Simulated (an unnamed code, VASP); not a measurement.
One calculation of BN, two programs

File POSCAR:

```
BN
1.0
    2.5500000000      0.0000000000      0.0000000000
   -1.2750000000      2.2083647797      0.0000000000
    0.0000000000      0.0000000000      4.2100000000
B N
2 2
Direct
    0.3333333333      0.6666666667      0.0000000000
    0.6666666667      0.3333333333      0.5000000000
    0.3333333333      0.6666666667      0.5000000000
    0.6666666667      0.3333333333      1.0000000000
```

Contents of INCAR.step1:

```
PREC = Accurate
ENCUT = 910
ISMEAR = 0
SIGMA = 0.1
LREAL = False
LASPH = True
NELM = 120
GGA = PE
ALGO = Normal
EDIFF = 1E-5
LWAVE = True
LCHARG = False
GGA_COMPAT = False
IBRION = 2
ISIF = 3
EDIFFG = -0.005
NELMIN = 4
NSW = 100
```

INCAR.step2

```
PREC = Accurate
ENCUT = 910
EDIFF = 1E-7
ISMEAR = 0
SIGMA = 0.1
LREAL = False
LASPH = True
NELM = 120
ALGO = Normal
ISIF = 3
LWAVE = False
LCHARG = False
METAGGA = R2SCAN
LMIXTAU = True
IBRION = 2
NSW = 100
EDIFFG = -0.05
ISTART = 1
GGA_COMPAT = False
NELMIN = 4
```

KPOINTS

```
regular mesh
0
Gamma
  9 9 6
```

Input for the unnamed code:

```yaml
crystal:
  lattice:
    - [2.55, 0.0, 0.0]
    - [-1.275, 2.2083647797, 0.0]
    - [0.0, 0.0, 4.21]
  atoms:
    - { symbol: B, position: [0.3333333333, 0.6666666667, 0.0] }
    - { symbol: B, position: [0.6666666667, 0.3333333333, 0.5] }
    - { symbol: "N", position: [0.3333333333, 0.6666666667, 0.5] }
    - { symbol: "N", position: [0.6666666667, 0.3333333333, 1.0] }
basis:
  ecutwfc: 600.0
kpoints:
  mp_grid: { grid: [9, 9, 6] }
hamiltonian:
  xc: r2scan
  pseudopotentials: { kind: paw, paw: { folder: soft_1 } }
scf:
  occupations: { method: gaussian, width: 0.1 }
output:
  forces: true
  stress: true
  eigenvalues: true
relax:
  adjacent_minimum: "off"
  f_tol: 0.05
  max_steps: 80
  cell: { stress_tol: 0.5 }
```

Alike in both runs: task relaxation of cell and atoms; functional r2SCAN; k mesh 9 × 9 × 6; occupations gaussian, width 0.1 eV; no spin polarisation.

|  | VASP | unnamed code |
| --- | --- | --- |
| version | VASP 6.6.1 | unnamed code |
| potentials or method | VASP PAW PBE potentials, release 64 (B_h, N_h), cutoff 910 eV | scalar-relativistic, plane waves, PAW |
| valence electrons in the cell | 16 | 16 |

```csv
,VASP,unnamed code,unnamed code less VASP
"gap on the k mesh at the Fermi level, each at its own relaxed structure (eV)",4.77,5.02,+0.248
relaxed volume (Å³/atom),7.45,9.30,+1.845
relaxed cell length with the largest relative difference (Å),5.517,6.872,+1.3550
```

VASP's potentials were made for PBE, not for r2SCAN. One of these differences is far larger than is usual between the two programs; its cause wasn't traced.

Noted on VASP's run: the cutoff is short for stress, so the pressure is rough; the volume moved by over 15 %.

Time and hardware:

- unnamed code: 9.2 s of wall time on 4 threads of an Intel Xeon 6975P-C (Granite Rapids), started by `dft run input.yaml --threads 4 --pin off --max-ram 10240MiB --backend cpu --events-out ev --progress --plain --runs-dir out`.

Each run was timed once on a host shared with other jobs, which can slow it. The unnamed code's time covers its whole relaxation, of 17 steps. The unnamed code was a development build.
